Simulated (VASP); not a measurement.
# BaO (Fm-3m) in VASP: G0W0 quasiparticle levels with PBE

Aim: the G0W0 quasiparticle levels of BaO with PBE.

Everything below comes from runs of VASP 6.6.1. Logs are shortened: lines on timing, memory, paths and dates and some standing lists are left out, and cuts for length are marked.

## 1. The cell of the first run

The structure is cubic, space group Fm-3m (No. 225). Conventional cell: a = 5.544 Å, b = 5.544 Å, c = 5.544 Å, α = 90.00°, β = 90.00°, γ = 90.00°. Within 3.7 Å of Ba (site symmetry m-3m) lie 6 O at 2.77 Å. O (site symmetry m-3m) has 6 Ba at 2.77 Å within 3.7 Å.

## 2. G0W0 quasiparticle levels, PBE

POSCAR

```
BaO
1.0
    0.0000000000      2.7719428475      2.7719428475
    2.7719428475      0.0000000000      2.7719428475
    2.7719428475      2.7719428475      0.0000000000
Ba O
1 1
Direct
    0.0000000000      0.0000000000      0.0000000000
    0.5000000000      0.5000000000      0.5000000000
```

INCAR.step1

```
ALGO     = Normal         # electronic algorithm
EDIFF    = 1E-8           # SCF threshold, eV
ENCUT    = 500            # plane-wave cutoff, eV
GGA      = PE             # functional
ISMEAR   = 0              # smearing method
LASPH    = True           # aspherical terms in the spheres
LCHARG   = False          # write CHGCAR
LREAL    = False          # projectors in reciprocal space
LWAVE    = True           # write WAVECAR
NELM     = 60             # most SCF steps
PREC     = Accurate       # precision mode
SIGMA    = 0.01           # smearing width, eV
```

INCAR.step2

```
ALGO     = Exact          # electronic algorithm
EDIFF    = 1E-8           # SCF threshold, eV
ENCUT    = 500            # plane-wave cutoff, eV
GGA      = PE             # functional
ISMEAR   = 0              # smearing method
ISTART   = 1            
LASPH    = True           # aspherical terms in the spheres
LCHARG   = False          # write CHGCAR
LOPTICS  = True           # frequency-dependent dielectric function
LREAL    = False          # projectors in reciprocal space
LWAVE    = True           # write WAVECAR
NBANDS   = 119            # bands
NELM     = 1              # most SCF steps
PREC     = Accurate       # precision mode
SIGMA    = 0.01           # smearing width, eV
```

INCAR.step3

```
ALGO     = EVGW0          # electronic algorithm
EDIFF    = 1E-8           # SCF threshold, eV
ENCUT    = 500            # plane-wave cutoff, eV
ENCUTGW  = 60             # cutoff of the response function
GGA      = PE             # functional
ISMEAR   = 0              # smearing method
ISTART   = 1            
LASPH    = True           # aspherical terms in the spheres
LCHARG   = False          # write CHGCAR
LREAL    = False          # projectors in reciprocal space
LWAVE    = False          # write WAVECAR
NBANDS   = 119            # bands
NBANDSGW = 16           
NELMGW   = 1            
NOMEGA   = 48             # frequency points
PREC     = Accurate       # precision mode
PRECFOCK = Fast         
SIGMA    = 0.01           # smearing width, eV
```

KPOINTS

```
k-points
0
Gamma
  4 4 4
```

Potentials or basis: VASP PAW PBE potentials, release 64 (Ba_sv_GW, O_GW).

The run is started by

```
cat potpaw_PBE.64/Ba_sv_GW/POTCAR potpaw_PBE.64/O_GW/POTCAR > POTCAR
cp INCAR.step1 INCAR
mpirun -np 1 vasp_std > vasp.out
cp INCAR.step2 INCAR
mpirun -np 1 vasp_std > vasp.out
cp INCAR.step3 INCAR
mpirun -np 1 vasp_std > vasp.out
```

OUTCAR:

```text
EDIFF = 1E-8
   ENCUT = 500
   ENCUTGW = 60
   GGA = PE
   ISMEAR = 0
   ISTART = 1
   LASPH = True
   LREAL = False
   NELMGW = 1
   PREC = Accurate
   PRECFOCK = Fast

 ion  position               nearest neighbor table
   1  0.000  0.000  0.000-
   2  0.500  0.500  0.500-

  LATTYP: Found a face centered cubic cell.
 ALAT       =     5.5438856950

  Lattice vectors:

 A1 = (   0.0000000000,   2.7719428475,   2.7719428475)
 A2 = (   2.7719428475,   0.0000000000,   2.7719428475)
 A3 = (   2.7719428475,   2.7719428475,   0.0000000000)

Analysis of symmetry for initial positions (statically):
=====================================================================
 Subroutine PRICEL returns:
 Original cell was already a primitive cell.

 Routine SETGRP: Setting up the symmetry group for a
 face centered cubic supercell.

 Subroutine GETGRP returns: Found 48 space group operations
 (whereof 48 operations were pure point group operations)
 out of a pool of 48 trial point group operations.

The static configuration has the point symmetry O_h .

Analysis of symmetry for dynamics (positions and initial velocities):
=====================================================================
 Subroutine PRICEL returns:
 Original cell was already a primitive cell.

 Routine SETGRP: Setting up the symmetry group for a
 face centered cubic supercell.

 Subroutine GETGRP returns: Found 48 space group operations
 (whereof 48 operations were pure point group operations)
 out of a pool of 48 trial point group operations.

The dynamic configuration has the point symmetry O_h .

 Subroutine INISYM returns: Found 48 space group operations
 (whereof 48 operations are pure point group operations),
 and found     1 'primitive' translations

----------------------------------------------------------------------------------------

                                     Primitive cell

  volume of cell :      42.5974

  direct lattice vectors                    reciprocal lattice vectors
     0.000000000  2.771942848  2.771942848    -0.180378899  0.180378899  0.180378899
     2.771942848  0.000000000  2.771942848     0.180378899 -0.180378899  0.180378899
     2.771942848  2.771942848  0.000000000     0.180378899  0.180378899 -0.180378899

  length of vectors
     3.920119169  3.920119169  3.920119169     0.312425418  0.312425418  0.312425418

  position of ions in fractional coordinates (direct lattice)
     0.000000000  0.000000000  0.000000000
     0.500000000  0.500000000  0.500000000

  ion indices of the primitive-cell ions
   primitive index   ion index
                 1           1
                 2           2

----------------------------------------------------------------------------------------

 KPOINTS: k-points

Automatic generation of k-mesh.
 Grid dimensions read from file:
 generate k-points for:    4    4    4

 Generating k-lattice:

  Cartesian coordinates                     Fractional coordinates (reciprocal lattice)
    -0.045094725  0.045094725  0.045094725     0.250000000  0.000000000  0.000000000
     0.045094725 -0.045094725  0.045094725     0.000000000  0.250000000  0.000000000
     0.045094725  0.045094725 -0.045094725     0.000000000  0.000000000  0.250000000

  Length of vectors
     0.078106355  0.078106355  0.078106355

  Shift w.r.t. Gamma in fractional coordinates (k-lattice)
     0.000000000  0.000000000  0.000000000

 Subroutine IBZKPT returns following result:
 ===========================================

 Found      8 irreducible k-points:

 Following reciprocal coordinates:
            Coordinates               Weight
  0.000000  0.000000  0.000000      1.000000
  0.250000  0.000000  0.000000      8.000000
  0.500000  0.000000  0.000000      4.000000
  0.250000  0.250000  0.000000      6.000000
  0.500000  0.250000  0.000000     24.000000
 -0.250000  0.250000  0.000000     12.000000
  0.500000  0.500000  0.000000      3.000000
 -0.250000  0.500000  0.250000      6.000000
   k-points           NKPTS =      8   k-points in BZ     NKDIM =     64   number of bands    NBANDS=    119
   number of dos      NEDOS =    301   number of ions     NIONS =      2
   total plane-waves  NPLWV =  27000
   dimension x,y,z NGX =    30 NGY =   30 NGZ =   30
   dimension x,y,z NGXF=    60 NGYF=   60 NGZF=   60
   ions per type =               1   1
   NGX,Y,Z   is equivalent  to a cutoff of  12.72, 12.72, 12.72 a.u.
   NGXF,Y,Z  is equivalent  to a cutoff of  25.45, 25.45, 25.45 a.u.
 SYSTEM =  unknown system
   PREC   = accura    normal or accurate (medium, high low for compatibility)
   ISTART =      1    job   : 0-new  1-cont  2-samecut
   ICHARG =      0    charge: 1-file 2-atom 10-const
   ISPIN  =      1    spin polarized calculation?
   LNONCOLLINEAR =      F non collinear calculations
   LSORBIT =      F    spin-orbit coupling
   LASPH  =      T    aspherical Exc in radial PAW
   ENCUT  =  500.0 eV  36.75 Ry    6.06 a.u.   7.15  7.15  7.15*2*pi/ulx,y,z
   NELM   =     60;   NELMIN=  2; NELMDL=  0     # of ELM steps
   EDIFF  = 0.1E-07   stopping-criterion for ELM
   LREAL  =      F    real-space projection
   EDIFFG = 0.1E-06   stopping-criterion for IOM
   NSW    =      0    number of steps for IOM
   IBRION =     -1    ionic relax: 0-MD 1-quasi-New 2-CG
   NFREE  =      0    steps in history (QN), initial steepest desc. (CG)
   ISIF   =      0    stress and relaxation
   ISYM   =      3    0-nonsym 1-usesym 2-fastsym
   POTIM  = 0.5000    time-step for ionic-motion
   TEBEG  =    0.0;   TEEND  =   0.0 temperature during run
   PSTRESS=    0.0 pullay stress
   NELECT =      16.0000    total number of electrons
   NUPDOWN=      -1.0000    fix difference up-down
   EMIN   =  10.00;   EMAX   =-10.00  energy-range for DOS
   EFERMI =   0.00;   METHOD = LEGACY
   ISMEAR =     0;   SIGMA  =   0.01  broadening in eV -4-tet -1-fermi 0-gaus
   EFERMI_NEDOS =   21; number of points for ismear=-14 and -15
   IALGO  =     38    algorithm
   IMIX   =      4    mixing-type and parameters
     AMIX     =   0.40;   BMIX     =  1.00
     AMIX_MAG =   1.60;   BMIX_MAG =  1.00
  volume/ion in A,a.u.               =      21.30       143.73
  Fermi-wavevector in a.u.,A,eV,Ry     =   1.181192  2.232130 18.983051  1.395215
  Thomas-Fermi vector in A             =   2.317470
   LORBIT       =      0    0 simple, 1 ext, 2 COOP (PROOUT), +10 PAW based schemes
   GGA     = PE    functional components
   LHFCALC =     T    Hartree Fock is set to
   PRECFOCK=fast      Normal, Fast or Accurate (Low or Medium for compatibility)
   ENCUT4O =  -1.0   cutoff for four orbital integrals eV
   NKREDX  =     1    reduce k-point grid by
   NKREDY  =     1    reduce k-point grid by
   NKREDZ  =     1    reduce k-point grid by
   AEXX    =    1.0000 exact exchange contribution
   HFSCREEN=    0.0000 screening length (either q_TF or 0.3 A-1)
   HFSCREENC=   0.0000 screening length for correlation (either q_TF or 0.3 A-1)
   ENCUTFOCK=  -1.0 apply spherical cutoff to Coloumb kernel
   IVDW    =     0    specifies the selected vdW correction
   LEPSILON=     F    determine dielectric tensor
   LRPA    =     F    only Hartree local field effects (RPA)
   LRPAFORCE           =     F    calculate RPA forces
   ENCUTGW             =  60.0    cutoff for response function in eV
   ENCUTGWSOFT         =  48.0    soft cutoff for Coulomb kernel in GW response function in eV
   ENCUTLF             =  -1.0    cutoff for local field effects
   NELMGW              =     1    number of iterations in solving QP/BSE equation
   NELMHF              =     1    number of iterations in the inner HF iteration
   NKREDLFX            =     1    NKREDLFY  =   1   NKREDLFZ  =   1
 non-spin polarized calculation
 Gauss-broadening in eV      SIGMA  =   0.01
  energy-cutoff  :      500.00
  volume of cell :       42.60
 maximum number of plane-waves:      1106
 NGX is ok and might be reduce to    30
  NGX = 16; NGY = 16; NGZ = 16
   NGX = 15   NGY = 15   NGZ = 15
 maximum number of plane-waves:        59
 NGX is ok and might be reduce to    10

 QP shifts <psi_nk| G(iteration)W_0 |psi_nk>: iteration 1
 for sc-GW calculations column KS-energies equals QP-energies in previous step
 and V_xc(KS)=  KS-energies - (<T + V_ion + V_H > + <T+V_H+V_ion>^1  + <V_x>^1)

 k-point   1 :       0.0000    0.0000    0.0000
  band No.  KS-energies  QP-energies   sigma(KS)   V_xc(KS)     V^pw_x(r,r')   Z            occupation Imag(sigma)

      1     -21.4911     -22.2297     -16.1404     -15.0356     -24.4402       0.6686       2.0000       1.3820
      2     -10.6863     -12.3171     -22.0300     -19.4972     -30.7083       0.6439       2.0000       0.7709
      3      -6.0148      -7.3133     -15.9320     -14.2700     -19.3141       0.7813       2.0000       0.2482
      4      -6.0148      -7.3133     -15.9320     -14.2700     -19.3141       0.7813       2.0000       0.2482
      5      -6.0148      -7.3133     -15.9320     -14.2700     -19.3141       0.7813       2.0000       0.2482
      6       3.8863       3.3669     -18.7981     -18.0785     -23.1870       0.7218       2.0000       0.1824
[... 8 lines left out ...]
     15      11.8540      13.9789      -7.3401     -10.0231      -2.0869       0.7920       0.0000      -0.2320
     16      14.8336      19.6586      -9.0462     -15.4138      -3.0945       0.7577       0.0000      -0.2056

 k-point   2 :       0.2500    0.0000    0.0000
  band No.  KS-energies  QP-energies   sigma(KS)   V_xc(KS)     V^pw_x(r,r')   Z            occupation Imag(sigma)

      1     -21.3666     -22.1042     -16.2125     -15.1152     -24.4416       0.6721       2.0000       1.3396
      2     -11.0433     -12.6376     -21.2289     -18.7709     -29.8149       0.6486       2.0000       0.7668
      3      -6.1413      -7.4975     -16.4582     -14.7173     -20.0724       0.7791       2.0000       0.2691
      4      -6.0755      -7.3879     -15.8711     -14.1954     -19.2257       0.7831       2.0000       0.2393
      5      -6.0755      -7.3879     -15.8711     -14.1954     -19.2257       0.7831       2.0000       0.2393
      6       3.0008       2.3050     -16.8401     -15.8846     -20.8753       0.7282       2.0000       0.2013
[... 8 lines left out ...]
     15      13.6526      17.0895      -8.3187     -12.7524      -2.7184       0.7752       0.0000      -0.2357
     16      14.5431      19.1189      -8.8074     -14.7748      -2.9153       0.7668       0.0000      -0.2098

 k-point   3 :       0.5000    0.0000    0.0000
  band No.  KS-energies  QP-energies   sigma(KS)   V_xc(KS)     V^pw_x(r,r')   Z            occupation Imag(sigma)

      1     -21.2356     -21.9719     -16.2892     -15.2033     -24.4442       0.6781       2.0000       1.2930
      2     -11.4024     -12.9436     -20.5019     -18.1067     -29.0245       0.6435       2.0000       0.7821
      3      -6.2524      -7.6607     -16.9280     -15.1136     -20.7539       0.7761       2.0000       0.2949
      4      -6.1339      -7.4575     -15.8165     -14.1255     -19.1429       0.7827       2.0000       0.2310
      5      -6.1339      -7.4575     -15.8165     -14.1255     -19.1429       0.7827       2.0000       0.2310
      6       2.3626       1.5692     -15.8464     -14.7520     -19.8345       0.7250       2.0000       0.2313
[... 74 lines left out ...]
      1     -21.1680     -21.9046     -16.3327     -15.2583     -24.4726       0.6855       2.0000       1.2972
      2     -10.8619     -12.4979     -21.9354     -19.3801     -30.7199       0.6402       2.0000       0.7793
      3      -7.4854      -8.8760     -15.0341     -13.1873     -18.9152       0.7530       2.0000       0.4117
      4      -6.5950      -7.9283     -15.6064     -13.8660     -19.1871       0.7661       2.0000       0.3113
      5      -6.5950      -7.9283     -15.6064     -13.8660     -19.1871       0.7661       2.0000       0.3113
      6       4.1113       3.6130     -18.9564     -18.2736     -23.2475       0.7298       2.0000       0.1740
[... 8 lines left out ...]
     15      14.1090      15.4354     -10.0356     -11.7326      -5.3149       0.7816       0.0000      -0.3149
     16      14.1263      18.3436      -8.5226     -14.0344      -2.6786       0.7651       0.0000      -0.2176

 k-point   8 :      -0.2500    0.5000    0.2500
  band No.  KS-energies  QP-energies   sigma(KS)   V_xc(KS)     V^pw_x(r,r')   Z            occupation Imag(sigma)

      1     -21.1628     -21.9007     -16.3350     -15.2597     -24.4661       0.6863       2.0000       1.2887
      2     -11.0544     -12.6606     -21.4370     -18.9349     -30.1369       0.6419       2.0000       0.7756
      3      -7.0686      -8.4402     -15.2789     -13.4763     -19.0071       0.7609       2.0000       0.3657
      4      -7.0686      -8.4402     -15.2789     -13.4763     -19.0071       0.7609       2.0000       0.3657
      5      -6.0913      -7.4375     -16.2775     -14.5574     -19.7747       0.7826       2.0000       0.2507
      6       2.9889       2.3353     -17.6259     -16.7135     -22.0450       0.7162       2.0000       0.2162
[... 8 lines left out ...]
     15      14.1306      15.4620     -10.0559     -11.7619      -5.3292       0.7805       0.0000      -0.3168
     16      14.5128      16.8764     -10.1386     -13.1889      -5.2285       0.7749       0.0000      -0.2055
```

Wall time 4.9 min (1 thread of Intel Xeon 8259CL, shared host); peak memory 0.41 GiB.

Results:

```
Band gap on the k mesh, mean-field level : 2.05 eV, direct
Quasiparticle gap                        : 3.00 eV
Least direct quasiparticle gap           : 3.00 eV
```

Caveat: the k points lie up to 0.49 Å⁻¹ apart; bands, screening cutoff and mesh are small and nothing is extrapolated, so the quasiparticle values aren't converged; spin-orbit coupling is left out, which moves the levels of the heavy elements.
